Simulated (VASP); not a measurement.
# Ta3BN3 (R-3m) in VASP: a series of runs

The runs below take Ta3BN3 through single point, with PBE.

All numbers are computed with VASP 6.6.1; they aren't measurements. Logs are shortened: lines on timing, memory, paths and dates and some standing lists are left out, and cuts for length are marked.

## Step 1: The cell of the first run

Symmetry: R-3m, No. 166, trigonal system. Conventional cell: a = 5.503 Å, b = 5.503 Å, c = 10.430 Å, α = 90.00°, β = 90.00°, γ = 120.00°. Within 2.6 Å of Ta (site symmetry 3m) lie 3 N at 1.96 Å and 1 B at 2.32 Å. Within 3.1 Å of Ta (site symmetry -3m) lie 6 N at 2.35 Å and 2 Ta at 2.89 Å. Within 3.1 Å of B (site symmetry -3m) lie 2 Ta at 2.32 Å and 6 N at 2.75 Å. Within 2.6 Å of N (site symmetry 2/m) lie 4 Ta at 1.96 to 2.35 Å.

The cell was generated, and may not be a known phase.

## Step 2: Single point, PBE

The input, INCAR:

```
PREC = Accurate
ENCUT = 600
EDIFF = 1E-6
ISMEAR = 0
SIGMA = 0.15
LREAL = False
LASPH = True
NELM = 120
ALGO = Normal
ISIF = 2
LWAVE = False
LCHARG = False
GGA = PE
NBANDS = 34
GGA_COMPAT = False
```

The input, KPOINTS:

```
Automatic mesh
0
Gamma
  3 3 3
```

The input, POSCAR:

```
Ta3BN3
1.0
    2.7512870916      1.5884563442      3.4767620370
   -2.7512870916      1.5884563442      3.4767620370
    0.0000000000     -3.1769126846      3.4767620387
Ta B N
3 1 3
Direct
    0.2224919135      0.2224919135      0.2224919135
    0.7775080865      0.7775080865      0.7775080865
    0.5000000000      0.5000000000      0.5000000000
    0.0000000000      0.0000000000      0.0000000000
    0.5000000000      0.5000000000      0.0000000000
    0.0000000000      0.5000000000      0.5000000000
    0.5000000000      0.0000000000      0.5000000000
```

Potentials or basis: VASP PAW PBE potentials, release 64 (Ta_pv, B, N).

Started as:

```
cat potpaw_PBE.64/Ta_pv/POTCAR potpaw_PBE.64/B/POTCAR potpaw_PBE.64/N/POTCAR > POTCAR
mpirun -np 1 vasp_std > vasp.out
```

OUTCAR:

```text
PREC = Accurate
   ENCUT = 600
   EDIFF = 1E-6
   ISMEAR = 0
   LREAL = False
   LASPH = True
   NELM = 120
   ISIF = 2
   GGA = PE

 ion  position               nearest neighbor table
   1  0.222  0.222  0.222-   5 1.96   6 1.96   7 1.96   4 2.32   3 2.89   3 3.23   3 3.23   3 3.23
                             2 3.38   2 3.38   2 3.38
   2  0.778  0.778  0.778-   5 1.96   6 1.96   7 1.96   4 2.32   3 2.89   3 3.23   3 3.23   3 3.23
                             1 3.38   1 3.38   1 3.38
   3  0.500  0.500  0.500-   5 2.35   5 2.35   7 2.35   6 2.35   7 2.35   6 2.35   1 2.89   2 2.89
                             2 3.23   1 3.23   2 3.23   1 3.23   2 3.23   1 3.23
   4  0.000  0.000  0.000-   1 2.32   2 2.32
   5  0.500  0.500  0.000-   1 1.96   2 1.96   3 2.35   3 2.35
   6  0.000  0.500  0.500-   1 1.96   2 1.96   3 2.35   3 2.35
   7  0.500  0.000  0.500-   1 1.96   2 1.96   3 2.35   3 2.35

  LATTYP: Found a trigonal (rhomboedric) cell.
 ALAT       =     4.7096335823
 COS(alpha) =     0.3174608337

  Lattice vectors:

 A1 = (   2.7512870916,   1.5884563442,   3.4767620370)
 A2 = (  -2.7512870916,   1.5884563442,   3.4767620370)
 A3 = (   0.0000000000,  -3.1769126846,   3.4767620387)

Analysis of symmetry for initial positions (statically):
=====================================================================
 Subroutine PRICEL returns:
 Original cell was already a primitive cell.

 Routine SETGRP: Setting up the symmetry group for a
 trigonal (rhombohedral) supercell.

 Subroutine GETGRP returns: Found 12 space group operations
 (whereof 12 operations were pure point group operations)
 out of a pool of 12 trial point group operations.

The static configuration has the point symmetry D_3d.

Analysis of symmetry for dynamics (positions and initial velocities):
=====================================================================
 Subroutine PRICEL returns:
 Original cell was already a primitive cell.

 Routine SETGRP: Setting up the symmetry group for a
 trigonal (rhombohedral) supercell.

 Subroutine GETGRP returns: Found 12 space group operations
 (whereof 12 operations were pure point group operations)
 out of a pool of 12 trial point group operations.

The dynamic configuration has the point symmetry D_3d.

 Subroutine INISYM returns: Found 12 space group operations
 (whereof 12 operations are pure point group operations),
 and found     1 'primitive' translations

[... 89 lines left out ...]
   IBRION =     -1    ionic relax: 0-MD 1-quasi-New 2-CG
   NFREE  =      0    steps in history (QN), initial steepest desc. (CG)
   ISIF   =      2    stress and relaxation
   ISYM   =      2    0-nonsym 1-usesym 2-fastsym
   POTIM  = 0.5000    time-step for ionic-motion
   TEBEG  =    0.0;   TEEND  =   0.0 temperature during run
   PSTRESS=    0.0 pullay stress
   NELECT =      51.0000    total number of electrons
   NUPDOWN=      -1.0000    fix difference up-down
   EMIN   =  10.00;   EMAX   =-10.00  energy-range for DOS
   EFERMI =   0.00;   METHOD = LEGACY
   ISMEAR =     0;   SIGMA  =   0.15  broadening in eV -4-tet -1-fermi 0-gaus
   EFERMI_NEDOS =   21; number of points for ismear=-14 and -15
   IALGO  =     38    algorithm
   IMIX   =      4    mixing-type and parameters
     AMIX     =   0.40;   BMIX     =  1.00
     AMIX_MAG =   1.60;   BMIX_MAG =  1.00
  volume/ion in A,a.u.               =      13.02        87.89
  Fermi-wavevector in a.u.,A,eV,Ry     =   1.348919  2.549087 24.756909  1.819581
  Thomas-Fermi vector in A             =   2.476548
   LORBIT       =      0    0 simple, 1 ext, 2 COOP (PROOUT), +10 PAW based schemes
   GGA     = PE    functional components
   LHFCALC =     F    Hartree Fock is set to
   AEXX    =    0.0000 exact exchange contribution
   IVDW    =     0    specifies the selected vdW correction
   LEPSILON=     F    determine dielectric tensor
   LRPA    =     F    only Hartree local field effects (RPA)
 non-spin polarized calculation
 Gauss-broadening in eV      SIGMA  =   0.15
  energy-cutoff  :      600.00
  volume of cell :       91.17
 maximum number of plane-waves:      3058
 NGX is ok and might be reduce to    40

 number of electron      51.0000002 magnetization

 Free energy of the ion-electron system (eV)
  ---------------------------------------------------
  ext. energy  EPLUGINS =         0.00000000
  ---------------------------------------------------
  free energy    TOTEN  =       -66.04289817 eV

  energy without entropy =      -65.93860994  energy(sigma->0) =      -65.99075405

 E-fermi :   5.7554     XC(G=0): -11.8416

 val. band max:        5.6782366372   @ k =   0.3333  -0.0000   0.0000
 cond. band min:       5.7583266254   @ k =   0.3333  -0.0000   0.0000
 fundamental gap:      0.0800899882
 Fermi energy:         5.7554417794

 k-point     1 :       0.0000    0.0000    0.0000
  band No.  band energies     occupation
      1     -30.1984      2.00000
      2     -30.0297      2.00000
      3     -30.0297      2.00000
      4     -29.3269      2.00000
      5     -29.3269      2.00000
      6     -29.1978      2.00000
[... 211 lines left out ...]
     33       8.8039      0.00000
     34       9.3594      0.00000

------------------------ aborting loop because EDIFF is reached ----------------------------------------

  FORCE on cell =-STRESS in cart. coord.  units (eV):
  Direction    XX          YY          ZZ          XY          YZ          ZX
  --------------------------------------------------------------------------------------
  -------------------------------------------------------------------------------------
  Total        0.3301578      0.3301578      0.3380754      0.0000000      0.0000000      0.0000000
  in kB        5.8022277      5.8022277      5.9413719      0.0000000      0.0000000      0.0000000
  external PRESSURE =       5.8486091 kB  Pullay stress =       0.0000000 kB

 VOLUME and BASIS-vectors are now :
 -----------------------------------------------------------------------------
  energy-cutoff  :      600.00
  volume of cell :       91.17
      direct lattice vectors                 reciprocal lattice vectors
     2.751287092  1.588456344  3.476762037     0.181733125  0.104923668  0.095874647
    -2.751287092  1.588456344  3.476762037    -0.181733125  0.104923668  0.095874647
     0.000000000 -3.176912685  3.476762039     0.000000000 -0.209847337  0.095874647

 POSITION                                       TOTAL-FORCE (eV/Angst)
 -----------------------------------------------------------------------------------
      0.00000      0.00000      2.32065        -0.000000     -0.000000     -0.093016
      0.00000      0.00000      8.10963        -0.000000      0.000000      0.093016
      0.00000      0.00000      5.21514        -0.000000     -0.000000      0.000000
      0.00000      0.00000      0.00000        -0.000000     -0.000000      0.000000
      0.00000      1.58846      3.47676         0.000000     -0.000000     -0.000000
     -1.37564     -0.79423      3.47676         0.000000     -0.000000     -0.000000
      1.37564     -0.79423      3.47676        -0.000000     -0.000000      0.000000
 -----------------------------------------------------------------------------------
    total drift:                                0.000000      0.000000     -0.000000

  FREE ENERGIE OF THE ION-ELECTRON SYSTEM (eV)
  ---------------------------------------------------
  free  energy   TOTEN  =       -66.0428981706 eV

  energy  without entropy=      -65.9386099392  energy(sigma->0) =      -65.99075405
```

Run time: 43 s. Hardware: 1 thread of Intel Xeon 8481C, shared host; peak memory 0.24 GiB.

Results:

| Item | Value |
| --- | --- |
| Free energy | -66.0429 eV |
| Pressure | 0.6 GPa |
| Largest force | 0.093 eV/Å |
| Band gap on the k mesh | zero (an odd number of electrons rules out a gap without spin polarisation) |

Forces in eV/Å, atoms in the order of the input:
```
Ta   0.000  0.000 -0.093
Ta   0.000  0.000  0.093
Ta   0.000  0.000  0.000
B    0.000  0.000  0.000
N    0.000  0.000  0.000
N    0.000  0.000  0.000
N    0.000  0.000  0.000
```

Caveat: the k points lie up to 0.48 Å⁻¹ apart, too coarse for converged energies and pressures of a metal; spin-orbit coupling is left out, which moves the levels of the heavy elements; an odd number of electrons without spin polarisation forces a metal; a magnetic or distorted state may lie lower.

## Step 3: Single point, PBE

This run uses another cell than the first one, of 16.30 Å³/atom.

The input, INCAR:

```
ALGO = Normal ; EDIFF = 1E-6
ENCUT = 600 ; GGA = PE
GGA_COMPAT = False ; ISIF = 2
ISMEAR = 0 ; LASPH = True
LCHARG = False ; LREAL = False
LWAVE = False ; NBANDS = 34
NELM = 120 ; PREC = Accurate
SIGMA = 0.15
```

The input, KPOINTS:

```
k-points
0
Gamma
  3 3 3
```

The input, POSCAR:

```
Ta3BN3
1.0
    3.1494402700      1.8183301877      3.3201654550
   -3.1494402700      1.8183301877      3.3201654550
    0.0000000000     -3.6366603754      3.3201654550
Ta B N
3 1 3
Direct
    0.7282137879      0.7282137879      0.7282137879
    0.2717862121      0.2717862121      0.2717862121
    0.0000000000      0.0000000000      0.0000000000
    0.5000000000      0.5000000000      0.5000000000
    0.5000000000      0.5000000000      0.0000000000
    0.0000000000      0.5000000000      0.5000000000
    0.5000000000      0.0000000000      0.5000000000
```

Potentials or basis: VASP PAW PBE potentials, release 64 (Ta_pv, B, N).

Started as:

```
cat potpaw_PBE.64/Ta_pv/POTCAR potpaw_PBE.64/B/POTCAR potpaw_PBE.64/N/POTCAR > POTCAR
mpirun -np 1 vasp_std > vasp.out
```

Run time: 33 s. Hardware: 1 thread of Intel Xeon (Emerald Rapids), shared host; peak memory 0.25 GiB.

Results (log left out):

| Quantity | Value |
| --- | --- |
| Free energy | -61.1272 eV |
| Pressure | 0.5 GPa |
| Largest force | 0.154 eV/Å |
| Band gap on the k mesh | zero (an odd number of electrons rules out a gap without spin polarisation) |

Forces on the atoms (eV/Å):
```
Ta   0.000  0.000  0.154
Ta   0.000  0.000 -0.154
Ta   0.000  0.000  0.000
B    0.000  0.000  0.000
N    0.000  0.000  0.000
N    0.000  0.000  0.000
N    0.000  0.000  0.000
```

Stress tensor (GPa, compression positive):
```
0.75 0.00 0.00
0.00 0.75 0.00
0.00 0.00 0.11
```

Levels at points of the mesh, in eV from the Fermi level:
| k point | band 23 | band 24 | band 25 | band 26 | band 27 | band 28 |
| --- | --- | --- | --- | --- | --- | --- |
| (0.00, 0.00, 0.00) | -2.00 | -1.77 | -1.77 | -0.46 | -0.46 | -0.22 |

Caveat: the k points lie up to 0.44 Å⁻¹ apart, too coarse for converged energies and pressures of a metal; spin-orbit coupling is left out, which moves the levels of the heavy elements; an odd number of electrons without spin polarisation forces a metal; a magnetic or distorted state may lie lower.

(Part 1 of 2 ends here.)

The gap in the log of VASP goes by the Fermi energy; the results here count the filled bands.